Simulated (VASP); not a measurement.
# PbSeS in VASP: further runs, part 2 of 2

VASP 6.6.1. Earlier steps stand in the parts before.

## 4. Relaxation of cell and atoms, LDA

This run uses another cell than the first one.

Input file INCAR:

```
  PREC = Accurate
  ENCUT = 500
  EDIFF = 1E-7
  ISMEAR = -1
  SIGMA = 0.02
  LREAL = False
  LASPH = True
  NELM = 120
  ALGO = Normal
  ISIF = 3
  LWAVE = False
  LCHARG = False
  LDIPOL = True
  IDIPOL = 3
  DIPOL = 0.5 0.5 0.294
  GGA = CA
  IBRION = 2
  NSW = 80
  EDIFFG = -0.005
  GGA_COMPAT = False
  NELMIN = 4
  NELMDL = -8
  LATTICE_CONSTRAINTS = .TRUE. .TRUE. .FALSE.
```

Input file KPOINTS:

```
regular mesh
0
Gamma
  12 12 1
```

Input file POSCAR:

```
PbSeS
1.0
    3.8236397680      0.0000000000      0.0000000000
   -1.9118198840      3.3113691740      0.0000000000
    0.0000000000      0.0000000000     30.6034323592
Pb S Se
1 1 1
Direct
    0.3333333333      0.6666666667      0.2971714100
    0.6666666667      0.3333333333      0.3505088221
    0.6666666667      0.3333333333      0.2345737479
```

Potentials or basis: VASP PAW LDA potentials, release 64 (Pb_d, S, Se).

The run is started by

```sh
> cat potpaw_LDA.64/Pb_d/POTCAR potpaw_LDA.64/S/POTCAR potpaw_LDA.64/Se/POTCAR > POTCAR
> mpirun -np 1 vasp_std > vasp.out
```

OUTCAR:

```text
PREC = Accurate
   ENCUT = 500
   EDIFF = 1E-7
   ISMEAR = -1
   LREAL = False
   LASPH = True
   NELM = 120
   ISIF = 3
   GGA = CA
   IBRION = 2
   NSW = 80
   EDIFFG = -0.005
   NELMIN = 4
   NELMDL = -8

 ion  position               nearest neighbor table
   1  0.333  0.667  0.297-   2 2.75   2 2.75   2 2.75   3 2.92   3 2.92   3 2.92
   2  0.667  0.333  0.351-   1 2.75   1 2.75   1 2.75
   3  0.667  0.333  0.235-   1 2.92   1 2.92   1 2.92

  LATTYP: Found a hexagonal cell.
 ALAT       =     3.8236397680
 C/A-ratio  =     8.0037436098

  Lattice vectors:

 A1 = (   3.8236397680,   0.0000000000,   0.0000000000)
 A2 = (  -1.9118198840,   3.3113691740,   0.0000000000)
 A3 = (   0.0000000000,   0.0000000000,  30.6034323592)

Analysis of symmetry for initial positions (statically):
=====================================================================
 Subroutine PRICEL returns:
 Original cell was already a primitive cell.

 Routine SETGRP: Setting up the symmetry group for a
 hexagonal supercell.

 Subroutine GETGRP returns: Found  6 space group operations
 (whereof  6 operations were pure point group operations)
 out of a pool of 24 trial point group operations.

The static configuration has the point symmetry C_3v.

Analysis of symmetry for dynamics (positions and initial velocities):
=====================================================================
 Subroutine PRICEL returns:
 Original cell was already a primitive cell.

 Routine SETGRP: Setting up the symmetry group for a
 hexagonal supercell.

 Subroutine GETGRP returns: Found  6 space group operations
 (whereof  6 operations were pure point group operations)
 out of a pool of 24 trial point group operations.

The dynamic configuration has the point symmetry C_3v.

 Subroutine INISYM returns: Found  6 space group operations
 (whereof  6 operations are pure point group operations),
 and found     1 'primitive' translations

----------------------------------------------------------------------------------------

                                     Primitive cell

  volume of cell :     387.4848

  direct lattice vectors                    reciprocal lattice vectors
     3.823639768  0.000000000  0.000000000     0.261530913  0.150994943  0.000000000
    -1.911819884  3.311369174  0.000000000     0.000000000  0.301989886  0.000000000
     0.000000000  0.000000000 30.603432359     0.000000000  0.000000000  0.032676073

  length of vectors
     3.823639768  3.823639768 30.603432359     0.301989886  0.301989886  0.032676073

  position of ions in fractional coordinates (direct lattice)
     0.333333333  0.666666667  0.297171410
     0.666666667  0.333333333  0.350508822
     0.666666667  0.333333333  0.234573748

  ion indices of the primitive-cell ions
   primitive index   ion index
                 1           1
                 2           2
[... 47 lines left out ...]
  0.333333  0.250000  0.000000     12.000000
  0.333333  0.333333  0.000000      2.000000
   k-points           NKPTS =     19   k-points in BZ     NKDIM =     19   number of bands    NBANDS=     17
   number of dos      NEDOS =    301   number of ions     NIONS =      3
   total plane-waves  NPLWV = 175616
   dimension x,y,z NGX =    28 NGY =   28 NGZ =  224
   dimension x,y,z NGXF=    56 NGYF=   56 NGZF=  448
   ions per type =               1   1   1
   NGX,Y,Z   is equivalent  to a cutoff of  12.17, 12.17, 12.17 a.u.
   NGXF,Y,Z  is equivalent  to a cutoff of  24.35, 24.35, 24.34 a.u.
 SYSTEM =  unknown system
   PREC   = accura    normal or accurate (medium, high low for compatibility)
   ISTART =      0    job   : 0-new  1-cont  2-samecut
   ICHARG =      2    charge: 1-file 2-atom 10-const
   ISPIN  =      1    spin polarized calculation?
   LNONCOLLINEAR =      F non collinear calculations
   LSORBIT =      F    spin-orbit coupling
   LASPH  =      T    aspherical Exc in radial PAW
   ENCUT  =  500.0 eV  36.75 Ry    6.06 a.u.   6.97  6.97 55.80*2*pi/ulx,y,z
   NELM   =    120;   NELMIN=  4; NELMDL= -8     # of ELM steps
   EDIFF  = 0.1E-06   stopping-criterion for ELM
   LREAL  =      F    real-space projection
   EDIFFG = -.5E-02   stopping-criterion for IOM
   NSW    =     80    number of steps for IOM
   IBRION =      2    ionic relax: 0-MD 1-quasi-New 2-CG
   NFREE  =      1    steps in history (QN), initial steepest desc. (CG)
   ISIF   =      3    stress and relaxation
   ISYM   =      2    0-nonsym 1-usesym 2-fastsym
   POTIM  = 0.5000    time-step for ionic-motion
   TEBEG  =    0.0;   TEEND  =   0.0 temperature during run
   PSTRESS=    0.0 pullay stress
   NELECT =      26.0000    total number of electrons
   NUPDOWN=      -1.0000    fix difference up-down
   EMIN   =  10.00;   EMAX   =-10.00  energy-range for DOS
   EFERMI =   0.00;   METHOD = LEGACY
   ISMEAR =    -1;   SIGMA  =   0.02  broadening in eV -4-tet -1-fermi 0-gaus
   EFERMI_NEDOS =   21; number of points for ismear=-14 and -15
   IALGO  =     38    algorithm
   IMIX   =      4    mixing-type and parameters
     AMIX     =   0.40;   BMIX     =  1.00
     AMIX_MAG =   1.60;   BMIX_MAG =  1.00
  volume/ion in A,a.u.               =     129.16       871.63
  Fermi-wavevector in a.u.,A,eV,Ry     =   0.665244  1.257129  6.021255  0.442550
  Thomas-Fermi vector in A             =   1.739180
   LORBIT       =      0    0 simple, 1 ext, 2 COOP (PROOUT), +10 PAW based schemes
   GGA     = CA    functional components
   LHFCALC =     F    Hartree Fock is set to
   AEXX    =    0.0000 exact exchange contribution
   IVDW    =     0    specifies the selected vdW correction
   LEPSILON=     F    determine dielectric tensor
   LRPA    =     F    only Hartree local field effects (RPA)
 conjugate gradient relaxation of ions
 non-spin polarized calculation
  energy-cutoff  :      500.00
  volume of cell :      387.48
 maximum number of plane-waves:      9889
 NGX is ok and might be reduce to    28
   NGX = 13   NGY = 13   NGZ =111

 dipolmoment           0.000000      0.000000     -0.031879 electrons x Angstroem

--------------------------------------- Ionic step        1  -------------------------------------------

 number of electron      26.0000000 magnetization

 Free energy of the ion-electron system (eV)
  ---------------------------------------------------
  ext. energy  EPLUGINS =         0.00000000
  ---------------------------------------------------
  free energy    TOTEN  =       -12.18499553 eV

  energy without entropy =      -12.18221288  energy(sigma->0) =      -12.18360420

------------------------ aborting loop because EDIFF is reached ----------------------------------------

  FORCE on cell =-STRESS in cart. coord.  units (eV):
  Direction    XX          YY          ZZ          XY          YZ          ZX
  --------------------------------------------------------------------------------------
  -------------------------------------------------------------------------------------
  Total       -2.1063997     -2.1063997     -1.4182064      0.0000000      0.0000000      0.0000000
  in kB       -8.7095690     -8.7095690     -5.8640182      0.0000000      0.0000000      0.0000000
  external PRESSURE =      -7.7610521 kB  Pullay stress =       0.0000000 kB
[... 209 lines left out ...]
--------------------------------------- Ionic step        7  -------------------------------------------

 number of electron      25.9999994 magnetization

 dipolmoment           0.000000      0.000000      0.018141 electrons x Angstroem

 Free energy of the ion-electron system (eV)
  ---------------------------------------------------
  ext. energy  EPLUGINS =         0.00000000
  ---------------------------------------------------
  free energy    TOTEN  =       -12.26361878 eV

  energy without entropy =      -12.26221853  energy(sigma->0) =      -12.26291866

 E-fermi :  -4.0536     XC(G=0):  -2.4227

 val. band max:       -4.0987070455   @ k =   0.4167   0.0833   0.0000
 cond. band min:      -3.9738038180   @ k =   0.1667   0.0000   0.0000
 fundamental gap:      0.1249032275
 Fermi energy:        -4.0536115410

 k-point     1 :       0.0000    0.0000    0.0000
  band No.  band energies     occupation
      1     -20.7518      2.00000
      2     -20.7518      2.00000
      3     -20.6689      2.00000
      4     -20.6027      2.00000
      5     -20.6027      2.00000
      6     -17.9039      2.00000
[... 359 lines left out ...]
      6     -15.8750      2.00000
[... 9 lines left out ...]
     16       1.9885      0.00000
     17       2.0515      0.00000

------------------------ aborting loop because EDIFF is reached ----------------------------------------

 vacuum level on the upper side and lower side of the slab       (xc-potential included)         0.054        -0.223

  FORCE on cell =-STRESS in cart. coord.  units (eV):
  Direction    XX          YY          ZZ          XY          YZ          ZX
  --------------------------------------------------------------------------------------
  -------------------------------------------------------------------------------------
  Total        0.0076036      0.0076036     -0.0176071      0.0000000      0.0000000      0.0000000
  in kB        0.0335759      0.0335759     -0.0777494      0.0000000      0.0000000      0.0000000
  external PRESSURE =      -0.0035326 kB  Pullay stress =       0.0000000 kB
[... 18 lines left out ...]
  FREE ENERGIE OF THE ION-ELECTRON SYSTEM (eV)
  ---------------------------------------------------
  free  energy   TOTEN  =       -12.2636187807 eV

  energy  without entropy=      -12.2622185309  energy(sigma->0) =      -12.26291866

 reached required accuracy - stopping structural energy minimisation

 vacuum level on the upper side and lower side of the slab         2.275         1.993
```

It took 9.8 min on 1 thread of Intel Xeon Platinum 8259CL at 2.50GHz (Skylake/Cascade Lake), shared host; peak memory 0.45 GiB.

What came out:

- Free energy: -12.2636 eV
- Relaxed cell: a = 3.700 Å, b = 3.700 Å, c = 30.603 Å, α = 90.00°, β = 90.00°, γ = 120.00°
- Space group after relaxing (to 0.1 Å): P3m1 (No. 156)
- Energy gained by relaxing: 26.2 meV/atom
- Ionic steps: 7
- Band gap on the k mesh: zero (bands 13 and 14 overlap by 0.60 eV)

Forces in eV/Å, atoms in the order of the input:
```
Pb   0.000  0.000 -0.001
S    0.000  0.000  0.003
Se   0.000  0.000 -0.002
```

Step by step:
```csv
step,energy change (eV),largest force (eV/Å),pressure (GPa),volume (Å³)
1,0.0000,0.4184,-0.78,387.48
2,-0.0782,0.0663,0.05,361.68
3,-0.0785,0.0504,0.00,363.07
4,-0.0785,0.0477,-0.02,363.55
5,-0.0786,0.0115,-0.02,363.43
6,-0.0786,0.0094,-0.02,363.39
7,-0.0786,0.0027,0.00,362.83
```

Final structure:
```
CELL_PARAMETERS angstrom
3.69999 0.00000 0.00000
-1.84999 3.20428 0.00000
0.00000 0.00000 30.60343
ATOMIC_POSITIONS crystal
Pb 0.33333 0.66667 0.29714
S 0.66667 0.33333 0.34995
Se 0.66667 0.33333 0.23516
```

Caveat: the relaxation moved the vacuum too, so the length across it says nothing of the material; spin-orbit coupling is left out, which moves the levels of the heavy elements.

## 5. The runs side by side

| level | potentials or basis | cell | gap on the mesh (eV) | relaxed volume (Å³/atom) |
| --- | --- | --- | --- | --- |
| PBE | VASP PAW PBE potentials, release 64 (Pb_d, S, Se) | relaxed from a = 3.484, b = 3.484, c = 18.000 Å, angles 90.0, 90.0, 120.0°, 3 atoms, atomic positions A | none | 75.82 |
| PBEsol | VASP PAW PBE potentials, release 64 (Pb_d, S, Se) | relaxed from a = 3.824, b = 3.824, c = 30.603 Å, angles 90.0, 90.0, 120.0°, 3 atoms, atomic positions B | none | 123.45 |
| LDA | VASP PAW LDA potentials, release 64 (Pb_d, S, Se) | relaxed from a = 3.824, b = 3.824, c = 30.603 Å, angles 90.0, 90.0, 120.0°, 3 atoms, atomic positions B | none | 120.94 |

Alike in all rows: task relaxation of cell and atoms; no spin polarisation; k mesh 12 × 12 × 1; cutoff (eV) 500; smearing fermi-dirac 0.02 eV.

Caveats: the relaxation moved the vacuum too, so the length across it says nothing of the material; spin-orbit coupling is left out, which moves the levels of the heavy elements; the volume moved by over 15 % at a fixed basis, so the end points are rough (at least some runs); the PAW data sets were made with another functional, which shifts forces and pressure a little (at least some runs).

Absolute energies hang on the potentials; compare differences alone.

The gap in the log of VASP goes by the Fermi energy; the results here count the filled bands.